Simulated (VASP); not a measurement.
# MgNb2O4 (F-43m) in VASP: further runs

The runs below take MgNb2O4 through relaxation of cell and atoms, single point, with PBE.

Program: VASP 6.6.1. These are calculated values, not measurements. Logs are shortened: lines on timing, memory, paths and dates and some standing lists are left out, and cuts for length are marked.

## (1) The cell of the first run

It takes space group F-43m (No. 216, cubic). The conventional cell has a = 6.965 Å, b = 6.965 Å, c = 6.965 Å, α = 90.00°, β = 90.00°, γ = 90.00°. Mg (site symmetry -43m) has 12 O at 2.86 Å and 10 Nb at 3.02 to 3.48 Å within 3.8 Å. Nb (site symmetry -43m) has 4 O at 1.75 Å within 2.3 Å. Nb (site symmetry -43m) has 12 O at 2.94 Å and 4 Mg at 3.02 Å and 4 Nb at 3.02 Å within 3.9 Å. O (site symmetry 3m) has 1 Nb at 1.75 Å and 3 O at 2.07 Å within 2.3 Å.

The cell was generated, and may not be a known phase.

## (2) Relaxation of cell and atoms, PBE

INCAR reads:

```
SYSTEM = MgNb2O4
PREC = Accurate ; ENCUT = 600
EDIFF = 1E-7 ; ISMEAR = 0
SIGMA = 0.15 ; LREAL = .False.
LASPH = .True. ; NELM = 120
ALGO = Normal ; ISIF = 3
LWAVE = .False. ; LCHARG = .False.
GGA = PE ; IBRION = 2
NSW = 36 ; EDIFFG = -0.08
GGA_COMPAT = .False. ; NELMIN = 4
```

KPOINTS reads:

```
regular mesh
0
Gamma
  3 3 3
  0 0 0
```

POSCAR reads:

```
MgNb2O4
1.0
    0.0000000000      3.4824637500      3.4824637500
    3.4824637500      0.0000000000      3.4824637500
    3.4824637500      3.4824637500      0.0000000000
Mg Nb O
1 2 4
Direct
    0.7500000000      0.7500000000      0.7500000000
    0.2500000000      0.2500000000      0.2500000000
    0.5000000000      0.5000000000      0.5000000000
    0.1051742500      0.1051742500      0.1051742500
    0.1051742500      0.1051742500      0.6844772400
    0.1051742500      0.6844772400      0.1051742500
    0.6844772400      0.1051742500      0.1051742500
```

Potentials or basis: VASP PAW PBE potentials, release 64 (Mg, Nb_sv, O).

On the command line:

```sh
> cat potpaw_PBE.64/Mg/POTCAR potpaw_PBE.64/Nb_sv/POTCAR potpaw_PBE.64/O/POTCAR > POTCAR
> mpirun -np 1 vasp_std > vasp.out
```

OUTCAR:

```text
SYSTEM = MgNb2O4
   PREC = Accurate
   ENCUT = 600
   EDIFF = 1E-7
   ISMEAR = 0
   LREAL = .False.
   LASPH = .True.
   NELM = 120
   ISIF = 3
   GGA = PE
   IBRION = 2
   NSW = 36
   EDIFFG = -0.08
   NELMIN = 4

 ion  position               nearest neighbor table
   1  0.750  0.750  0.750-   3 3.02   3 3.02   3 3.02   3 3.02
   2  0.250  0.250  0.250-   5 1.75   6 1.75   7 1.75   4 1.75   3 3.02   3 3.02   3 3.02   3 3.02

   3  0.500  0.500  0.500-   2 3.02   2 3.02   2 3.02   1 3.02   1 3.02   1 3.02   2 3.02   1 3.02

   4  0.105  0.105  0.105-   2 1.75
   5  0.105  0.105  0.684-   2 1.75
   6  0.105  0.684  0.105-   2 1.75
   7  0.684  0.105  0.105-   2 1.75

  LATTYP: Found a face centered cubic cell.
 ALAT       =     6.9649275000

  Lattice vectors:

 A1 = (   0.0000000000,   3.4824637500,   3.4824637500)
 A2 = (   3.4824637500,   0.0000000000,   3.4824637500)
 A3 = (   3.4824637500,   3.4824637500,   0.0000000000)

Analysis of symmetry for initial positions (statically):
=====================================================================
 Subroutine PRICEL returns:
 Original cell was already a primitive cell.

 Routine SETGRP: Setting up the symmetry group for a
 face centered cubic supercell.

 Subroutine GETGRP returns: Found 24 space group operations
 (whereof 24 operations were pure point group operations)
 out of a pool of 48 trial point group operations.

The static configuration has the point symmetry T_d .

Analysis of symmetry for dynamics (positions and initial velocities):
=====================================================================
 Subroutine PRICEL returns:
 Original cell was already a primitive cell.

 Routine SETGRP: Setting up the symmetry group for a
 face centered cubic supercell.

 Subroutine GETGRP returns: Found 24 space group operations
 (whereof 24 operations were pure point group operations)
 out of a pool of 48 trial point group operations.

The dynamic configuration has the point symmetry T_d .

 Subroutine INISYM returns: Found 24 space group operations
 (whereof 24 operations are pure point group operations),
 and found     1 'primitive' translations

[... 59 lines left out ...]
 Following reciprocal coordinates:
            Coordinates               Weight
  0.000000  0.000000  0.000000      1.000000
  0.333333  0.000000  0.000000      8.000000
  0.333333  0.333333  0.000000      6.000000
 -0.333333  0.333333  0.000000     12.000000
   k-points           NKPTS =      4   k-points in BZ     NKDIM =      4   number of bands    NBANDS=     31
   number of dos      NEDOS =    301   number of ions     NIONS =      7
   total plane-waves  NPLWV =  64000
   dimension x,y,z NGX =    40 NGY =   40 NGZ =   40
   dimension x,y,z NGXF=    80 NGYF=   80 NGZF=   80
   ions per type =               1   2   4
   NGX,Y,Z   is equivalent  to a cutoff of  13.50, 13.50, 13.50 a.u.
   NGXF,Y,Z  is equivalent  to a cutoff of  27.00, 27.00, 27.00 a.u.
 SYSTEM =  MgNb2O4
   PREC   = accura    normal or accurate (medium, high low for compatibility)
   ISTART =      0    job   : 0-new  1-cont  2-samecut
   ICHARG =      2    charge: 1-file 2-atom 10-const
   ISPIN  =      1    spin polarized calculation?
   LNONCOLLINEAR =      F non collinear calculations
   LSORBIT =      F    spin-orbit coupling
   LASPH  =      T    aspherical Exc in radial PAW
   ENCUT  =  600.0 eV  44.10 Ry    6.64 a.u.   9.84  9.84  9.84*2*pi/ulx,y,z
   NELM   =    120;   NELMIN=  4; NELMDL= -5     # of ELM steps
   EDIFF  = 0.1E-06   stopping-criterion for ELM
   LREAL  =      F    real-space projection
   EDIFFG = -.8E-01   stopping-criterion for IOM
   NSW    =     36    number of steps for IOM
   IBRION =      2    ionic relax: 0-MD 1-quasi-New 2-CG
   NFREE  =      1    steps in history (QN), initial steepest desc. (CG)
   ISIF   =      3    stress and relaxation
   ISYM   =      2    0-nonsym 1-usesym 2-fastsym
   POTIM  = 0.5000    time-step for ionic-motion
   TEBEG  =    0.0;   TEEND  =   0.0 temperature during run
   PSTRESS=    0.0 pullay stress
   NELECT =      52.0000    total number of electrons
   NUPDOWN=      -1.0000    fix difference up-down
   EMIN   =  10.00;   EMAX   =-10.00  energy-range for DOS
   EFERMI =   0.00;   METHOD = LEGACY
   ISMEAR =     0;   SIGMA  =   0.15  broadening in eV -4-tet -1-fermi 0-gaus
   EFERMI_NEDOS =   21; number of points for ismear=-14 and -15
   IALGO  =     38    algorithm
   IMIX   =      4    mixing-type and parameters
     AMIX     =   0.40;   BMIX     =  1.00
     AMIX_MAG =   1.60;   BMIX_MAG =  1.00
  volume/ion in A,a.u.               =      12.07        81.43
  Fermi-wavevector in a.u.,A,eV,Ry     =   1.392663  2.631751 26.388635  1.939510
  Thomas-Fermi vector in A             =   2.516384
   LORBIT       =      0    0 simple, 1 ext, 2 COOP (PROOUT), +10 PAW based schemes
   GGA     = PE    functional components
   LHFCALC =     F    Hartree Fock is set to
   AEXX    =    0.0000 exact exchange contribution
   IVDW    =     0    specifies the selected vdW correction
   LEPSILON=     F    determine dielectric tensor
   LRPA    =     F    only Hartree local field effects (RPA)
 conjugate gradient relaxation of ions
 non-spin polarized calculation
 Gauss-broadening in eV      SIGMA  =   0.15
  energy-cutoff  :      600.00
  volume of cell :       84.47
 maximum number of plane-waves:      2838
   NGX = 19   NGY = 19   NGZ = 19

--------------------------------------- Ionic step        1  -------------------------------------------

 number of electron      51.9999995 magnetization

 Free energy of the ion-electron system (eV)
  ---------------------------------------------------
  ext. energy  EPLUGINS =         0.00000000
  ---------------------------------------------------
  free energy    TOTEN  =       -41.51433726 eV

  energy without entropy =      -41.37619220  energy(sigma->0) =      -41.44526473

------------------------ aborting loop because EDIFF is reached ----------------------------------------

  FORCE on cell =-STRESS in cart. coord.  units (eV):
  Direction    XX          YY          ZZ          XY          YZ          ZX
  --------------------------------------------------------------------------------------
  -------------------------------------------------------------------------------------
  Total       23.3325031     23.3325031     23.3325031      0.0000000      0.0000000      0.0000000
  in kB      442.5701376    442.5701376    442.5701376      0.0000000      0.0000000      0.0000000
  external PRESSURE =     442.5701376 kB  Pullay stress =       0.0000000 kB
[... 478 lines left out ...]
--------------------------------------- Ionic step        6  -------------------------------------------

 number of electron      51.9999996 magnetization

 Free energy of the ion-electron system (eV)
  ---------------------------------------------------
  ext. energy  EPLUGINS =         0.00000000
  ---------------------------------------------------
  free energy    TOTEN  =       -44.58852135 eV

  energy without entropy =      -44.41621828  energy(sigma->0) =      -44.50236982

 E-fermi :   3.8258     XC(G=0):  -9.8147

 val. band max:        3.8239027733   @ k =   0.3333   0.3333   0.0000
 cond. band min:       3.8787618045   @ k =   0.3333   0.3333   0.0000
 fundamental gap:      0.0548590313
 Fermi energy:         3.8258108741
[... 168 lines left out ...]
  FREE ENERGIE OF THE ION-ELECTRON SYSTEM (eV)
  ---------------------------------------------------
  free  energy   TOTEN  =       -44.5885213541 eV

  energy  without entropy=      -44.4162182794  energy(sigma->0) =      -44.50236982

 reached required accuracy - stopping structural energy minimisation
```

CONTCAR:

```text
MgNb2O4
   1.00000000000000
     0.0000000000000000    3.8609020755689363    3.8609020755689363
     3.8609020755689363   -0.0000000000000000    3.8609020755689363
     3.8609020755689363    3.8609020755689363   -0.0000000000000000
  Mg              Nb              O
     1     2     4
Direct
     0.7500000000000000    0.7500000000000000    0.7500000000000000
     0.2500000000000000    0.2500000000000000    0.2500000000000000
     0.5000000000000000    0.5000000000000000    0.5000000000000000
     0.1129762656904557    0.1129762656904557    0.1129762656904557
     0.1129762656904557    0.1129762656904557    0.6610711929286250
     0.1129762656904557    0.6610711929286250    0.1129762656904557
     0.6610711929286250    0.1129762656904557    0.1129762656904557

  0.00000000E+00  0.00000000E+00  0.00000000E+00
  0.00000000E+00  0.00000000E+00  0.00000000E+00
  0.00000000E+00  0.00000000E+00  0.00000000E+00
  0.00000000E+00  0.00000000E+00  0.00000000E+00
  0.00000000E+00  0.00000000E+00  0.00000000E+00
  0.00000000E+00  0.00000000E+00  0.00000000E+00
  0.00000000E+00  0.00000000E+00  0.00000000E+00
```

Run time: 1.7 min. Hardware: 1 thread of Intel Xeon 8481C, shared host; peak memory 0.25 GiB.

Results:

- Free energy: -44.5885 eV
- Relaxed volume: 16.44 Å³/atom
- Relaxed cell: a = 5.460 Å, b = 5.460 Å, c = 5.460 Å, α = 60.00°, β = 60.00°, γ = 60.00°
- Space group after relaxing (to 0.1 Å): F-43m (No. 216)
- Energy gained by relaxing: 439.2 meV/atom
- Ionic steps: 6
- Pressure after relaxing: 0.5 GPa
- Largest force after relaxing: 0.035 eV/Å
- Band gap on the k mesh: zero (bands 26 and 27 overlap by 0.02 eV)

Forces in eV/Å, atoms in the order of the input:
```
Mg   0.000  0.000  0.000
Nb   0.000  0.000  0.000
Nb   0.000  0.000  0.000
O   -0.020 -0.020 -0.020
O    0.020  0.020 -0.020
O    0.020 -0.020  0.020
O   -0.020  0.020  0.020
```

The path:
| step | energy change (eV) | largest force (eV/Å) | pressure (GPa) | volume (Å³) |
| --- | --- | --- | --- | --- |
| 1 | 0.0000 | 0.9235 | 44.26 | 84.47 |
| 2 | 0.3659 | 5.7977 | -19.20 | 132.12 |
| 3 | -2.1249 | 3.7674 | 0.95 | 103.71 |
| 4 | -3.0436 | 0.7894 | 1.11 | 117.60 |
| 5 | -3.0742 | 0.1081 | 0.55 | 115.35 |
| 6 | -3.0742 | 0.0350 | 0.50 | 115.11 |

Final structure:
```
Mg Nb O
1.0
     0.00000    3.86090    3.86090
     3.86090    0.00000    3.86090
     3.86090    3.86090    0.00000
Mg Nb O
1 2 4
Direct
  0.75000 0.75000 0.75000
  0.25000 0.25000 0.25000
  0.50000 0.50000 0.50000
  0.11298 0.11298 0.11298
  0.11298 0.11298 0.66107
  0.11298 0.66107 0.11298
  0.66107 0.11298 0.11298
```

Caveat: the k points lie up to 0.47 Å⁻¹ apart in the final cell; the volume moved by over 15 % at a fixed basis, so the end points are rough; the relaxation stopped at a loose force limit of 0.08 eV/Å, so its end isn't a converged minimum.

## (3) Single point, PBE

This run uses another cell than the first one, of 16.65 Å³/atom.

INCAR reads:

```
SYSTEM = MgNb2O4
  PREC = Accurate
  ENCUT = 600
  EDIFF = 1E-6
  ISMEAR = 0
  SIGMA = 0.15
  LREAL = .FALSE.
  LASPH = .TRUE.
  NELM = 120
  ALGO = Normal
  ISIF = 2
  LWAVE = .FALSE.
  LCHARG = .TRUE.
  GGA = PE
  LELF = .TRUE.
  LVHAR = .TRUE.
  NBANDS = 35
  GGA_COMPAT = .FALSE.
```

KPOINTS reads:

```
Automatic mesh
0
G
  3 3 3
  0 0 0
```

POSCAR reads:

```
MgNb2O4
1.0
    0.0000000000      3.8772382076      3.8772382076
    3.8772382076      0.0000000000      3.8772382076
    3.8772382076      3.8772382076      0.0000000000
Mg Nb O
1 2 4
Direct
    0.7500000000      0.7500000000      0.7500000000
    0.2500000000      0.2500000000      0.2500000000
    0.5000000000      0.5000000000      0.5000000000
    0.1133950815      0.1133950815      0.1133950815
    0.1133950815      0.1133950815      0.6598147554
    0.1133950815      0.6598147554      0.1133950815
    0.6598147554      0.1133950815      0.1133950815
```

Potentials or basis: VASP PAW PBE potentials, release 64 (Mg, Nb_sv, O).

On the command line:

```sh
> cat potpaw_PBE.64/Mg/POTCAR potpaw_PBE.64/Nb_sv/POTCAR potpaw_PBE.64/O/POTCAR > POTCAR
> mpirun -np 1 vasp_std > vasp.out
```

OUTCAR:

```text
SYSTEM = MgNb2O4
   PREC = Accurate
   ENCUT = 600
   EDIFF = 1E-6
   ISMEAR = 0
   LREAL = .FALSE.
   LASPH = .TRUE.
   NELM = 120
   ISIF = 2
   GGA = PE

 ion  position               nearest neighbor table
   1  0.750  0.750  0.750-
   2  0.250  0.250  0.250-   5 1.83   6 1.83   7 1.83   4 1.83
   3  0.500  0.500  0.500-
   4  0.113  0.113  0.113-   2 1.83
   5  0.113  0.113  0.660-   2 1.83
   6  0.113  0.660  0.113-   2 1.83
   7  0.660  0.113  0.113-   2 1.83

  LATTYP: Found a face centered cubic cell.
 ALAT       =     7.7544764152

  Lattice vectors:

 A1 = (   0.0000000000,   3.8772382076,   3.8772382076)
 A2 = (   3.8772382076,   0.0000000000,   3.8772382076)
 A3 = (   3.8772382076,   3.8772382076,   0.0000000000)

Analysis of symmetry for initial positions (statically):
=====================================================================
 Subroutine PRICEL returns:
 Original cell was already a primitive cell.

 Routine SETGRP: Setting up the symmetry group for a
 face centered cubic supercell.

 Subroutine GETGRP returns: Found 24 space group operations
 (whereof 24 operations were pure point group operations)
 out of a pool of 48 trial point group operations.

The static configuration has the point symmetry T_d .

Analysis of symmetry for dynamics (positions and initial velocities):
=====================================================================
 Subroutine PRICEL returns:
 Original cell was already a primitive cell.

 Routine SETGRP: Setting up the symmetry group for a
 face centered cubic supercell.

 Subroutine GETGRP returns: Found 24 space group operations
 (whereof 24 operations were pure point group operations)
 out of a pool of 48 trial point group operations.

[... 107 lines left out ...]
   IMIX   =      4    mixing-type and parameters
     AMIX     =   0.40;   BMIX     =  1.00
     AMIX_MAG =   1.60;   BMIX_MAG =  1.00
  volume/ion in A,a.u.               =      16.65       112.38
  Fermi-wavevector in a.u.,A,eV,Ry     =   1.250864  2.363790 21.288505  1.564661
  Thomas-Fermi vector in A             =   2.384838
   LORBIT       =      0    0 simple, 1 ext, 2 COOP (PROOUT), +10 PAW based schemes
   GGA     = PE    functional components
   LHFCALC =     F    Hartree Fock is set to
   AEXX    =    0.0000 exact exchange contribution
   IVDW    =     0    specifies the selected vdW correction
   LEPSILON=     F    determine dielectric tensor
   LRPA    =     F    only Hartree local field effects (RPA)
 non-spin polarized calculation
 Gauss-broadening in eV      SIGMA  =   0.15
  energy-cutoff  :      600.00
  volume of cell :      116.57
 maximum number of plane-waves:      3924
 NGX is ok and might be reduce to    48

 number of electron      52.0000000 magnetization

 Free energy of the ion-electron system (eV)
  ---------------------------------------------------
  ext. energy  EPLUGINS =         0.00000000
  ---------------------------------------------------
  free energy    TOTEN  =       -44.63507573 eV

  energy without entropy =      -44.46233922  energy(sigma->0) =      -44.54870748

 E-fermi :   3.6962     XC(G=0):  -9.7540

 val. band max:        3.6961647589   @ k =   0.3333   0.3333   0.0000
 cond. band min:       3.7490128910   @ k =   0.3333   0.3333   0.0000
 fundamental gap:      0.0528481321
 Fermi energy:         3.6961675643

 k-point     1 :       0.0000    0.0000    0.0000
  band No.  band energies     occupation
      1     -52.3278      2.00000
      2     -50.4334      2.00000
      3     -28.3351      2.00000
      4     -28.3351      2.00000
      5     -28.3351      2.00000
      6     -26.9534      2.00000
[... 141 lines left out ...]
     34       8.2997      0.00000
     35       8.5406      0.00000

------------------------ aborting loop because EDIFF is reached ----------------------------------------

  FORCE on cell =-STRESS in cart. coord.  units (eV):
  Direction    XX          YY          ZZ          XY          YZ          ZX
  --------------------------------------------------------------------------------------
  -------------------------------------------------------------------------------------
  Total       -0.1486515     -0.1486515     -0.1486515      0.0000000      0.0000000     -0.0000000
  in kB       -2.0430657     -2.0430657     -2.0430657      0.0000000      0.0000000     -0.0000000
  external PRESSURE =      -2.0430657 kB  Pullay stress =       0.0000000 kB

 VOLUME and BASIS-vectors are now :
 -----------------------------------------------------------------------------
  energy-cutoff  :      600.00
  volume of cell :      116.57
      direct lattice vectors                 reciprocal lattice vectors
     0.000000000  3.877238208  3.877238208    -0.128957772  0.128957772  0.128957772
     3.877238208  0.000000000  3.877238208     0.128957772 -0.128957772  0.128957772
     3.877238208  3.877238208  0.000000000     0.128957772  0.128957772 -0.128957772

 POSITION                                       TOTAL-FORCE (eV/Angst)
 -----------------------------------------------------------------------------------
      5.81586      5.81586      5.81586        -0.000000      0.000000     -0.000000
      1.93862      1.93862      1.93862        -0.000000      0.000000     -0.000000
      3.87724      3.87724      3.87724        -0.000000      0.000000     -0.000000
      0.87932      0.87932      0.87932        -0.013621     -0.013621     -0.013621
      2.99792      2.99792      0.87932         0.013621      0.013621     -0.013621
      2.99792      0.87932      2.99792         0.013621     -0.013621      0.013621
      0.87932      2.99792      2.99792        -0.013621      0.013621      0.013621
 -----------------------------------------------------------------------------------
    total drift:                                0.000002      0.000002      0.000002

  FREE ENERGIE OF THE ION-ELECTRON SYSTEM (eV)
  ---------------------------------------------------
  free  energy   TOTEN  =       -44.6350757316 eV

  energy  without entropy=      -44.4623392212  energy(sigma->0) =      -44.54870748
```

stdout:

```text
POSCAR found type information on POSCAR MgNbO
 POSCAR found :  3 types and       7 ions
 scaLAPACK will be used
 LDA part: xc-table for (Slater+PW92), standard interpolation
 POSCAR, INCAR and KPOINTS ok, starting setup
 FFT: planning ... GRIDC
 FFT: planning ... GRID_SOFT
 FFT: planning ... GRID
 WAVECAR not read
 entering main loop
```

It took 44 s on 1 thread of Intel Xeon 8481C, shared host; peak memory 0.32 GiB.

Results:

| Quantity | Value |
| --- | --- |
| Free energy | -44.6351 eV |
| Pressure | -0.2 GPa |
| Largest force | 0.024 eV/Å |
| Band gap on the k mesh | zero (bands 26 and 27 overlap by 0.02 eV) |

Forces on the atoms (eV/Å):
```
Mg   0.000  0.000  0.000
Nb   0.000  0.000  0.000
Nb   0.000  0.000  0.000
O   -0.014 -0.014 -0.014
O    0.014  0.014 -0.014
O    0.014 -0.014  0.014
O   -0.014  0.014  0.014
```

Caveat: the k points lie up to 0.47 Å⁻¹ apart.

The gap in the log of VASP goes by the Fermi energy; the results here count the filled bands.